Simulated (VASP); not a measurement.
The system is ZrTa.

```
CELL_PARAMETERS angstrom
0.00000 3.28321 3.28321
3.28321 0.00000 3.28321
3.28321 3.28321 0.00000
ATOMIC_POSITIONS crystal
Zr 0.50000 0.50000 0.50000
Zr 0.75000 0.75000 0.75000
Ta 0.00000 0.00000 0.00000
Ta 0.25000 0.25000 0.25000
```

* Program: VASP 6.6.1
* Task: relaxation of cell and atoms
* Functional: PBE
* Potentials or basis: VASP PAW PBE potentials, release 64 (Zr_sv, Ta_pv)
* Cutoff: 600 eV
* k mesh: 4 × 4 × 4
* Occupations: gaussian, width 0.1 eV
* Spin: no spin polarisation

At the start: pressure 22.0 GPa; volume 17.70 Å³/atom.

How do energy, volume and symmetry change on relaxing?

Over 4 steps the energy falls by 145.6 meV/atom and the volume is 20.05 Å³/atom (+13.3 %); space group Fd-3m (No. 227, to 0.1 Å) before and after.

Step by step:
```tsv
step	energy change (eV)	largest force (eV/Å)	pressure (GPa)	volume (Å³)
1	0.0000	0.0000	22.03	70.78
2	0.7205	0.0000	-18.80	98.75
3	-0.5803	0.0000	-1.03	80.74
4	-0.5823	0.0000	-0.13	80.22
```

Final structure:
```cif
data_structure
_symmetry_space_group_name_H-M 'P 1'
_symmetry_Int_Tables_number 1
_cell_length_a 4.8410
_cell_length_b 4.8410
_cell_length_c 4.8410
_cell_angle_alpha 60.000
_cell_angle_beta 60.000
_cell_angle_gamma 60.000
_cell_volume 80.22
loop_
_atom_site_label
_atom_site_type_symbol
_atom_site_fract_x
_atom_site_fract_y
_atom_site_fract_z
_atom_site_occupancy
Zr1 Zr 0.50000 0.50000 0.50000 1
Zr2 Zr 0.75000 0.75000 0.75000 1
Ta1 Ta 0.00000 0.00000 0.00000 1
Ta2 Ta 0.25000 0.25000 0.25000 1
```

Caveat: the k points lie up to 0.40 Å⁻¹ apart in the final cell, too coarse for converged energies and pressures of a metal.

Timing: the PBE cell relaxation behind this (4 atoms in its input) took 2.2 min of wall time on one MPI rank of Intel Xeon 6975P-C (Granite Rapids). Launch command: `mpirun -np 1 vasp_std > vasp.out`. The host was shared, so the time is rough.
